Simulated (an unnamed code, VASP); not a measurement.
# Two plane-wave programs on NiSb2

Contents of INCAR:

```
SYSTEM = NiSb2
PREC = Accurate
ENCUT = 520
EDIFF = 1E-6
ISMEAR = 0
SIGMA = 0.1
LREAL = .False.
LASPH = .True.
NELM = 100
ALGO = Normal
ISIF = 2
LWAVE = .False.
LCHARG = .True.
LELF = .True.
LVHAR = .True.
NBANDS = 29
```

Contents of KPOINTS:

```
Automatic mesh
0
Gamma
  8 6 10
  0 0 0
```

Contents of POSCAR:

```
NiSb2
1.0
    5.2408614945      0.0000000000      0.0000000000
    0.0000000000      6.3682752266      0.0000000000
    0.0000000000      0.0000000000      3.8896618289
Ni Sb
2 4
Direct
    0.0000000000      0.0000000000      0.0000000000
    0.5000000000      0.5000000000      0.5000000000
    0.2198945660      0.3588359698      0.0000000000
    0.7801054340      0.6411640302      0.0000000000
    0.7198945660      0.1411640302      0.5000000000
    0.2801054340      0.8588359698      0.5000000000
```

Input for the unnamed code:

```yaml
crystal:
  lattice:
    - [5.2408614945, 0.0, 0.0]
    - [0.0, 6.3682752266, 0.0]
    - [0.0, 0.0, 3.8896618289]
  atoms:
    - { symbol: Ni, position: [0.0, 0.0, 0.0] }
    - { symbol: Ni, position: [0.5, 0.5, 0.5] }
    - { symbol: Sb, position: [0.219894566, 0.3588359698, 0.0] }
    - { symbol: Sb, position: [0.780105434, 0.6411640302, 0.0] }
    - { symbol: Sb, position: [0.719894566, 0.1411640302, 0.5] }
    - { symbol: Sb, position: [0.280105434, 0.8588359698, 0.5] }
basis:
  ecutwfc: 420
kpoints:
  mp_grid: { grid: [8, 6, 10] }
  band_path:
    path:
      - [[0.0, 0.0, 0.0], [0.5, 0.0, 0.0], [0.5, 0.5, 0.0], [0.0, 0.5, 0.0], [0.0, 0.0, 0.0], [0.0, 0.0, 0.5], [0.5, 0.0, 0.5], [0.5, 0.5, 0.5], [0.0, 0.5, 0.5], [0.0, 0.0, 0.5]]
      - [[0.5, 0.0, 0.0], [0.5, 0.0, 0.5]]
      - [[0.0, 0.5, 0.0], [0.0, 0.5, 0.5]]
      - [[0.5, 0.5, 0.0], [0.5, 0.5, 0.5]]
    npoints: 14
hamiltonian:
  xc: lda
scf:
  occupations: { method: gaussian, width: 0.1 }
output:
  forces: true
  stress: true
  eigenvalues: true
  populations: true
  dos: { projected: true, de: 0.02, nscf_kmesh: { grid: [12, 9, 15] } }
  bader: true
```

Alike in both runs: task single point; functional LDA; k mesh 8 × 6 × 10; occupations gaussian, width 0.1 eV; no spin polarisation.

|  | VASP | unnamed code |
| --- | --- | --- |
| version | VASP 6.6.1 | unnamed code |
| potentials or method | VASP PAW LDA potentials, release 64 (Ni, Sb), cutoff 520 eV | scalar-relativistic, plane waves, PAW |
| valence electrons in the cell | 40 | 96 |

```tsv
	VASP	unnamed code	unnamed code less VASP
gap on the k mesh at the Fermi level (eV)	none	none	-
pressure (GPa)	-6.4	-6.5	-0.12
traceless stress, the component that is largest in VASP (GPa)	0.16	0.15	-0.005
rms of the force components (eV/Å)	0.041	0.034	-0.0072
```

LDA's correlation is that of Perdew and Zunger in VASP and of Perdew and Wang (1992) in the unnamed code. Atom by atom the forces differ by 0.010 eV/Å (rms over components). A gap of «none» marks a metal or a gap that the smearing closes. VASP's potentials hold 40 valence electrons a cell and the unnamed code's 96, so a difference there can come from the potentials and not from the codes.

Spin-orbit coupling is off throughout.
